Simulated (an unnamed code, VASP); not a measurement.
**Two plane-wave programs on Ir**

```
CELL_PARAMETERS angstrom
2.69540 0.00000 0.00000
-1.34770 2.33429 0.00000
0.00000 0.00000 24.80310
ATOMIC_POSITIONS crystal
Ir 0.83333 0.16667 0.32465
Ir 0.16667 0.83333 0.41146
Ir 0.50000 0.50000 0.50000
Ir 0.83333 0.16667 0.58854
Ir 0.16667 0.83333 0.67535
```

Alike in both runs: task single point; functional LDA; k mesh 15 × 15 × 1; occupations fermi-dirac, width 0.08 eV; no spin polarisation.

|  | VASP | unnamed code |
| --- | --- | --- |
| version | VASP 6.6.1 | unnamed code |
| potentials or method | VASP PAW LDA potentials, release 64 (Ir) | PAW with the unnamed code's default frozen-core files, scalar-relativistic |
| plane-wave cutoff (eV) | 520 | 420 |
| valence electrons in the cell | 45 | 85 |

|  | VASP | unnamed code | unnamed code less VASP |
| --- | --- | --- | --- |
| rms of the force components (eV/Å) | 0.041 | 0.003 | -0.0384 |

LDA's correlation is that of Perdew and Zunger in VASP and of Perdew and Wang (1992) in the unnamed code. Atom by atom the forces differ by 0.044 eV/Å (rms over components). VASP's potentials hold 45 valence electrons a cell and the unnamed code's 85, so a difference there can come from the potentials and not from the codes.

Neither program's run includes spin-orbit coupling.

How long it took:

- unnamed code: 23 s of wall time on 2 threads of an Intel Xeon 6975P-C (Granite Rapids), started by `dft run input.yaml --threads 2 --pin off --max-ram 4096MiB --backend cpu --events-out ev --progress --plain --runs-dir out`.

Each run was timed once on a shared host, so it is rough. A run may also have computed things that aren't shown. The unnamed code was a development build. These times show the scale of the cost.
